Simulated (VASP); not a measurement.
Here is a VASP 6.6.1 calculation.

INCAR

```
SYSTEM = BaO
PREC = Accurate
ENCUT = 600
EDIFF = 1E-6
ISMEAR = 0
SIGMA = 0.022
LREAL = .False.
LASPH = .True.
NELM = 120
ALGO = Normal
ISIF = 2
LWAVE = .False.
LCHARG = .False.
GGA = PE
NBANDS = 15
GGA_COMPAT = .False.
```

KPOINTS

```
regular mesh
0
Gamma
  8 8 8
  0 0 0
```

The input POSCAR:

```
BaO
1.0
    0.0000000000      2.7500000000      2.7500000000
    2.7500000000      0.0000000000      2.7500000000
    2.7500000000      2.7500000000      0.0000000000
Ba O
1 1
Direct
    0.0000000000      0.0000000000      0.0000000000
    0.5000000000      0.5000000000      0.5000000000
```

Potentials or basis: VASP PAW PBE potentials, release 64 (Ba_sv, O).

Launch:

```bash
$ cat potpaw_PBE.64/Ba_sv/POTCAR potpaw_PBE.64/O/POTCAR > POTCAR
$ mpirun -np 1 vasp_std > vasp.out
```

**Question.** Estimate the pressure.

**Answer.** 4.8 GPa.

**Question.** What does it give for the band gap on the k mesh?

**Answer.** 1.90 eV, direct.

Caveat: spin-orbit coupling is left out, which moves the levels of the heavy elements. A k mesh can miss the band edges.

Time and hardware: the PBE single point behind this (2 atoms in its input) took 19 s of wall time on one MPI rank of Intel Xeon Platinum 8488C (Sapphire Rapids). The host was shared with other jobs.
